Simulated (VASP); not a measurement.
# LiNbO3 (R-3) in VASP: a series of runs

LiNbO3 is run at these levels: LDA; tasks: single point.

Program: VASP 6.6.1. These are calculated values, not measurements. Logs are shortened: lines on timing, memory, paths and dates and some standing lists are left out, and cuts for length are marked.

### 1 The cell of the first run

Symmetry: R-3, No. 148, trigonal system. Conventional cell: a = 5.557 Å, b = 5.557 Å, c = 13.305 Å, α = 90.00°, β = 90.00°, γ = 120.00°. Within 2.9 Å of Li (site symmetry 3) lie 6 O at 2.22 to 2.24 Å and 1 Nb at 2.83 Å. Within 2.6 Å of Nb (site symmetry 3) lie 6 O at 1.99 to 2.16 Å. O (site symmetry 1) has 2 Nb at 1.99 to 2.16 Å and 2 Li at 2.22 to 2.24 Å and 1 O at 2.57 Å within 2.6 Å.

### 2 Single point, LDA (strain +0.080 along x and y, -0.040 along z)

Input file INCAR:

```
PREC     = Accurate       # precision mode
ENCUT    = 520            # plane-wave cutoff, eV
EDIFF    = 1E-7           # SCF threshold, eV
ISMEAR   = 0              # smearing method
SIGMA    = 0.05           # smearing width, eV
LREAL    = F              # projectors in reciprocal space
LASPH    = T              # aspherical terms in the spheres
NELM     = 100            # most SCF steps
ALGO     = Normal         # electronic algorithm
ISIF     = 2              # what is computed and relaxed
LWAVE    = F              # write WAVECAR
LCHARG   = F              # write CHGCAR
NBANDS   = 45             # bands
```

Input file KPOINTS:

```
regular mesh
0
Gamma
  6 6 6
```

Input file POSCAR:

```
LiNbO3
1.0
    2.7786684624      1.6042649847      4.4350019762
   -2.7786684624      1.6042649847      4.4350019762
    0.0000000000     -3.2085299695      4.4350019762
Li Nb O
2 2 6
Direct
    0.3567148015      0.3567148015      0.3567148015
    0.6432851985      0.6432851985      0.6432851985
    0.1441166009      0.1441166009      0.1441166009
    0.8558833991      0.8558833991      0.8558833991
    0.5602157306      0.9564037440      0.2200140673
    0.2200140673      0.5602157306      0.9564037440
    0.9564037440      0.2200140673      0.5602157306
    0.4397842694      0.0435962560      0.7799859327
    0.7799859327      0.4397842694      0.0435962560
    0.0435962560      0.7799859327      0.4397842694
```

Potentials or basis: VASP PAW LDA potentials, release 64 (Li_sv, Nb_sv, O).

The run is started by

```
$ cat potpaw_LDA.64/Li_sv/POTCAR potpaw_LDA.64/Nb_sv/POTCAR potpaw_LDA.64/O/POTCAR > POTCAR
$ mpirun -np 1 vasp_std > vasp.out
```

OUTCAR:

```text
PREC = Accurate
   ENCUT = 520
   EDIFF = 1E-7
   ISMEAR = 0
   LREAL = F
   LASPH = T
   NELM = 100
   ISIF = 2

 ion  position               nearest neighbor table
   1  0.357  0.357  0.357-   9 2.22   8 2.22  10 2.22   7 2.24   6 2.24   5 2.24
   2  0.643  0.643  0.643-   6 2.22   5 2.22   7 2.22  10 2.24   9 2.24   8 2.24
   3  0.144  0.144  0.144-  10 1.99   8 1.99   9 1.99   6 2.16   7 2.16   5 2.16
   4  0.856  0.856  0.856-   7 1.99   5 1.99   6 1.99   9 2.16  10 2.16   8 2.16
   5  0.560  0.956  0.220-   4 1.99   3 2.16   2 2.22   1 2.24
   6  0.220  0.560  0.956-   4 1.99   3 2.16   2 2.22   1 2.24
   7  0.956  0.220  0.560-   4 1.99   3 2.16   2 2.22   1 2.24
   8  0.440  0.044  0.780-   3 1.99   4 2.16   1 2.22   2 2.24
   9  0.780  0.440  0.044-   3 1.99   4 2.16   1 2.22   2 2.24
  10  0.044  0.780  0.440-   3 1.99   4 2.16   1 2.22   2 2.24

  LATTYP: Found a trigonal (rhomboedric) cell.
 ALAT       =     5.4739297670
 COS(alpha) =     0.4846467519

  Lattice vectors:

 A1 = (   2.7786684624,   1.6042649847,   4.4350019762)
 A2 = (  -2.7786684624,   1.6042649847,   4.4350019762)
 A3 = (   0.0000000000,  -3.2085299695,   4.4350019762)

Analysis of symmetry for initial positions (statically):
=====================================================================
 Subroutine PRICEL returns:
 Original cell was already a primitive cell.

 Routine SETGRP: Setting up the symmetry group for a
 trigonal (rhombohedral) supercell.

 Subroutine GETGRP returns: Found  6 space group operations
 (whereof  6 operations were pure point group operations)
 out of a pool of 12 trial point group operations.

The static configuration has the point symmetry S_6 .

Analysis of symmetry for dynamics (positions and initial velocities):
=====================================================================
 Subroutine PRICEL returns:
 Original cell was already a primitive cell.

 Routine SETGRP: Setting up the symmetry group for a
 trigonal (rhombohedral) supercell.

 Subroutine GETGRP returns: Found  6 space group operations
 (whereof  6 operations were pure point group operations)
 out of a pool of 12 trial point group operations.

The dynamic configuration has the point symmetry S_6 .

 Subroutine INISYM returns: Found  6 space group operations
 (whereof  6 operations are pure point group operations),
 and found     1 'primitive' translations

----------------------------------------------------------------------------------------

                                     Primitive cell

  volume of cell :     118.6200

  direct lattice vectors                    reciprocal lattice vectors
     2.778668462  1.604264985  4.435001976     0.179942302  0.103889737  0.075159681
    -2.778668462  1.604264985  4.435001976    -0.179942302  0.103889737  0.075159681
     0.000000000 -3.208529969  4.435001976     0.000000000 -0.207779473  0.075159681

  length of vectors
     5.473929767  5.473929767  5.473929767     0.220955396  0.220955396  0.220955396

  position of ions in fractional coordinates (direct lattice)
     0.356714801  0.356714801  0.356714801
     0.643285199  0.643285199  0.643285199
     0.144116601  0.144116601  0.144116601
     0.855883399  0.855883399  0.855883399
     0.560215731  0.956403744  0.220014067
     0.220014067  0.560215731  0.956403744
     0.956403744  0.220014067  0.560215731
     0.439784269  0.043596256  0.779985933
     0.779985933  0.439784269  0.043596256
     0.043596256  0.779985933  0.439784269

  ion indices of the primitive-cell ions
   primitive index   ion index
                 1           1
                 2           2
                 3           3
                 4           4
                 5           5
                 6           6
                 7           7
                 8           8
                 9           9
                10          10

----------------------------------------------------------------------------------------

 KPOINTS: regular mesh

Automatic generation of k-mesh.
 Grid dimensions read from file:
 generate k-points for:    6    6    6

 Generating k-lattice:

  Cartesian coordinates                     Fractional coordinates (reciprocal lattice)
     0.029990384  0.017314956  0.012526613     0.166666667 -0.000000000  0.000000000
    -0.029990384  0.017314956  0.012526613    -0.000000000  0.166666667  0.000000000
     0.000000000 -0.034629912  0.012526613     0.000000000  0.000000000  0.166666667

  Length of vectors
     0.036825899  0.036825899  0.036825899

  Shift w.r.t. Gamma in fractional coordinates (k-lattice)
     0.000000000  0.000000000  0.000000000

 Subroutine IBZKPT returns following result:
 ===========================================

 Found     40 irreducible k-points:

 Following reciprocal coordinates:
            Coordinates               Weight
  0.000000  0.000000  0.000000      1.000000
  0.166667  0.000000 -0.000000      6.000000
  0.333333  0.000000  0.000000      6.000000
  0.500000  0.000000  0.000000      3.000000
  0.166667  0.166667 -0.000000      6.000000
  0.333333  0.166667  0.000000      6.000000
[... 16 lines left out ...]
  0.333333  0.333333  0.166667      6.000000
  0.500000  0.333333  0.166667      6.000000
 [... further k-points ...]
   k-points           NKPTS =     40   k-points in BZ     NKDIM =     40   number of bands    NBANDS=     45
   number of dos      NEDOS =    301   number of ions     NIONS =     10
   total plane-waves  NPLWV =  74088
   dimension x,y,z NGX =    42 NGY =   42 NGZ =   42
   dimension x,y,z NGXF=    84 NGYF=   84 NGZF=   84
   ions per type =               2   2   6
   NGX,Y,Z   is equivalent  to a cutoff of  12.76, 12.76, 12.76 a.u.
   NGXF,Y,Z  is equivalent  to a cutoff of  25.51, 25.51, 25.51 a.u.
 SYSTEM =  unknown system
   PREC   = accura    normal or accurate (medium, high low for compatibility)
   ISTART =      0    job   : 0-new  1-cont  2-samecut
   ICHARG =      2    charge: 1-file 2-atom 10-const
   ISPIN  =      1    spin polarized calculation?
   LNONCOLLINEAR =      F non collinear calculations
   LSORBIT =      F    spin-orbit coupling
   LASPH  =      T    aspherical Exc in radial PAW
   ENCUT  =  520.0 eV  38.22 Ry    6.18 a.u.  10.18 10.18 10.18*2*pi/ulx,y,z
   NELM   =    100;   NELMIN=  2; NELMDL= -5     # of ELM steps
   EDIFF  = 0.1E-06   stopping-criterion for ELM
   LREAL  =      F    real-space projection
   EDIFFG = 0.1E-05   stopping-criterion for IOM
   NSW    =      0    number of steps for IOM
   IBRION =     -1    ionic relax: 0-MD 1-quasi-New 2-CG
   NFREE  =      0    steps in history (QN), initial steepest desc. (CG)
   ISIF   =      2    stress and relaxation
   ISYM   =      2    0-nonsym 1-usesym 2-fastsym
   POTIM  = 0.5000    time-step for ionic-motion
   TEBEG  =    0.0;   TEEND  =   0.0 temperature during run
   PSTRESS=    0.0 pullay stress
   NELECT =      68.0000    total number of electrons
   NUPDOWN=      -1.0000    fix difference up-down
   EMIN   =  10.00;   EMAX   =-10.00  energy-range for DOS
   EFERMI =   0.00;   METHOD = LEGACY
   ISMEAR =     0;   SIGMA  =   0.05  broadening in eV -4-tet -1-fermi 0-gaus
   EFERMI_NEDOS =   21; number of points for ismear=-14 and -15
   IALGO  =     38    algorithm
   IMIX   =      4    mixing-type and parameters
     AMIX     =   0.40;   BMIX     =  1.00
     AMIX_MAG =   1.60;   BMIX_MAG =  1.00
  volume/ion in A,a.u.               =      11.86        80.05
  Fermi-wavevector in a.u.,A,eV,Ry     =   1.359957  2.569946 25.163743  1.849483
  Thomas-Fermi vector in A             =   2.486660
   LORBIT       =      0    0 simple, 1 ext, 2 COOP (PROOUT), +10 PAW based schemes
   GGA     = CA    functional components
   LHFCALC =     F    Hartree Fock is set to
   AEXX    =    0.0000 exact exchange contribution
   IVDW    =     0    specifies the selected vdW correction
   LEPSILON=     F    determine dielectric tensor
   LRPA    =     F    only Hartree local field effects (RPA)
 non-spin polarized calculation
 Gauss-broadening in eV      SIGMA  =   0.05
  energy-cutoff  :      520.00
  volume of cell :      118.62
 maximum number of plane-waves:      3214
 NGX is ok and might be reduce to    42
   NGX = 21   NGY = 21   NGZ = 21

 number of electron      68.0000011 magnetization

 Free energy of the ion-electron system (eV)
  ---------------------------------------------------
  ext. energy  EPLUGINS =         0.00000000
  ---------------------------------------------------
  free energy    TOTEN  =       -85.42143159 eV

  energy without entropy =      -85.42143159  energy(sigma->0) =      -85.42143159

 E-fermi :   2.7482     XC(G=0): -10.7709

 val. band max:        2.5121278335   @ k =   0.0000   0.0000   0.0000
 cond. band min:       5.0635932595   @ k =   0.5000   0.5000   0.5000
 fundamental gap:      2.5514654259
 Fermi energy:         2.7481712938

 k-point     1 :       0.0000    0.0000    0.0000
  band No.  band energies     occupation
      1     -51.9799      2.00000
      2     -51.9383      2.00000
      3     -39.2934      2.00000
      4     -39.2872      2.00000
      5     -28.3402      2.00000
      6     -28.3402      2.00000
[... 37 lines left out ...]
     44      10.0727      0.00000
     45      10.0727      0.00000

 k-point     2 :       0.1667    0.0000   -0.0000
  band No.  band energies     occupation
      1     -51.9775      2.00000
      2     -51.9407      2.00000
      3     -39.2931      2.00000
      4     -39.2875      2.00000
      5     -28.3474      2.00000
      6     -28.3320      2.00000
[... 1048 lines left out ...]
 k-point    24 :       0.5000    0.3333    0.1667
  band No.  band energies     occupation
      1     -51.9724      2.00000
      2     -51.9458      2.00000
      3     -39.2923      2.00000
      4     -39.2883      2.00000
      5     -28.3616      2.00000
      6     -28.3177      2.00000
[... 37 lines left out ...]
     44      10.0492      0.00000
     45      10.6502      0.00000

 [... further k-points ...]

------------------------ aborting loop because EDIFF is reached ----------------------------------------

  FORCE on cell =-STRESS in cart. coord.  units (eV):
  Direction    XX          YY          ZZ          XY          YZ          ZX
  --------------------------------------------------------------------------------------
  -------------------------------------------------------------------------------------
  Total      -23.1411093    -23.1411093     -3.3444821      0.0000000      0.0000000      0.0000000
  in kB     -312.5624848   -312.5624847    -45.1732731      0.0000000      0.0000000      0.0000000
  external PRESSURE =    -223.4327475 kB  Pullay stress =       0.0000000 kB

 VOLUME and BASIS-vectors are now :
 -----------------------------------------------------------------------------
  energy-cutoff  :      520.00
  volume of cell :      118.62
      direct lattice vectors                 reciprocal lattice vectors
     2.778668462  1.604264985  4.435001976     0.179942302  0.103889737  0.075159681
    -2.778668462  1.604264985  4.435001976    -0.179942302  0.103889737  0.075159681
     0.000000000 -3.208529969  4.435001976     0.000000000 -0.207779473  0.075159681

 POSITION                                       TOTAL-FORCE (eV/Angst)
 -----------------------------------------------------------------------------------
      0.00000     -0.00000      4.74609         0.000000     -0.000000      0.285097
      0.00000     -0.00000      8.55891         0.000000      0.000000     -0.285097
      0.00000     -0.00000      1.91747         0.000000      0.000000     -0.268492
      0.00000     -0.00000     11.38753         0.000000     -0.000000      0.268492
     -1.10088      1.72714      7.70197         0.142107      1.305990     -0.794614
     -0.94531     -1.81695      7.70197        -1.202074     -0.529927     -0.794614
      2.04618      0.08982      7.70197         1.059967     -0.776063     -0.794614
      1.10088     -1.72714      5.60303        -0.142107     -1.305990      0.794614
      0.94531      1.81695      5.60303         1.202074      0.529927      0.794614
     -2.04618     -0.08982      5.60303        -1.059967      0.776063      0.794614
 -----------------------------------------------------------------------------------
    total drift:                               -0.000000     -0.000000      0.000000

  FREE ENERGIE OF THE ION-ELECTRON SYSTEM (eV)
  ---------------------------------------------------
  free  energy   TOTEN  =       -85.4214315882 eV

  energy  without entropy=      -85.4214315882  energy(sigma->0) =      -85.42143159
```

It took 2.8 min on 1 thread of Intel Xeon 6975P-C (Granite Rapids), shared host; peak memory 0.31 GiB.

What came out:

| Item | Value |
| --- | --- |
| Free energy | -85.4214 eV |
| Largest force | 1.535 eV/Å |
| Band gap on the k mesh | 2.55 eV (least direct gap 2.92 eV) |

Forces in eV/Å, atoms in the order of the input:
```
Li   0.000  0.000  0.285
Li   0.000  0.000 -0.285
Nb   0.000  0.000 -0.268
Nb   0.000  0.000  0.268
O    0.142  1.306 -0.795
O   -1.202 -0.530 -0.795
O    1.060 -0.776 -0.795
O   -0.142 -1.306  0.795
O    1.202  0.530  0.795
O   -1.060  0.776  0.795
```

Levels at points of the mesh, in eV from the valence-band top:
```tsv
k point	band 32	band 33	band 34	band 35	band 36	band 37
(0.00, 0.00, 0.00)	-0.32	-0.32	0.00	3.18	3.25	3.76
(0.50, 0.00, 0.00)	-0.44	-0.32	-0.18	3.02	3.06	3.63
(0.50, 0.50, 0.00)	-0.46	-0.23	-0.18	2.84	3.43	3.47
(0.50, 0.50, 0.50)	-0.56	-0.50	-0.50	2.55	3.79	3.79
```

Caveat: the cell differs from its parent crystal (strain +0.080 along x and y, -0.040 along z); the cutoff is under 1.25 times the usual one of these potentials, so pressure, stress and relaxed cells hold a basis-set (Pulay) error; forces of over 1 eV/Å act on the atoms, so gaps and moduli don't describe the material at rest. A k mesh can miss the band edges.

### 3 Single point, LDA (strain +0.040 along x and y, +0.040 along z)

Input file INCAR:

```
ALGO = Normal
EDIFF = 1E-6
ENCUT = 520
ISIF = 2
ISMEAR = 0
LASPH = T
LCHARG = T
LELF = T
LREAL = F
LVHAR = T
LWAVE = F
NBANDS = 45
NELM = 100
PREC = Accurate
SIGMA = 0.05
```

Input file KPOINTS:

```
k-points
0
Gamma
  6 6 6
```

Edit POSCAR of step 2 so:

```diff
@@ -2,5 +2,5 @@
 1.0
-    2.7786684624      1.6042649847      4.4350019762
-   -2.7786684624      1.6042649847      4.4350019762
-    0.0000000000     -3.2085299695      4.4350019762
+    2.6757548156      1.5448477631      4.8045854742
+   -2.6757548156      1.5448477631      4.8045854742
+    0.0000000000     -3.0896955262      4.8045854742
 Li Nb O
```

Potentials or basis: VASP PAW LDA potentials, release 64 (Li_sv, Nb_sv, O).

The run is started by

```
$ cat potpaw_LDA.64/Li_sv/POTCAR potpaw_LDA.64/Nb_sv/POTCAR potpaw_LDA.64/O/POTCAR > POTCAR
$ mpirun -np 1 vasp_std > vasp.out
```

It took 3.2 min on 1 thread of Intel Xeon 6975P-C (Granite Rapids), shared host; peak memory 0.31 GiB.

The run converged. Its results:

```yaml
Free_energy: -86.3118 eV
Largest_force: 1.790 eV/Å
Band_gap_on_the_k_mesh: 3.46 eV
```

Forces on the atoms (eV/Å):
```
Li   0.000  0.000 -0.006
Li   0.000  0.000  0.006
Nb   0.000  0.000 -0.317
Nb   0.000  0.000  0.317
O    0.270  1.240 -1.263
O   -1.209 -0.386 -1.263
O    0.939 -0.854 -1.263
O   -0.270 -1.240  1.263
O    1.209  0.386  1.263
O   -0.939  0.854  1.263
```

Levels at points of the mesh, in eV from the valence-band top:
```tsv
k point	band 32	band 33	band 34	band 35	band 36	band 37
(0.00, 0.00, 0.00)	-0.25	-0.19	-0.19	3.84	4.11	4.25
(0.50, 0.00, 0.00)	-0.20	-0.18	-0.15	3.50	3.55	4.16
(0.50, 0.50, 0.00)	-0.28	-0.21	-0.05	3.47	3.88	4.18
(0.50, 0.50, 0.50)	-0.35	-0.28	-0.28	3.78	4.26	4.26
```

Caveat: the cell differs from its parent crystal (strain +0.040 along x and y, +0.040 along z); the cutoff is under 1.25 times the usual one of these potentials, so pressure, stress and relaxed cells hold a basis-set (Pulay) error; forces of over 1 eV/Å act on the atoms, so gaps and moduli don't describe the material at rest. A k mesh can miss the band edges.

(Part 1 of 2 ends here.)
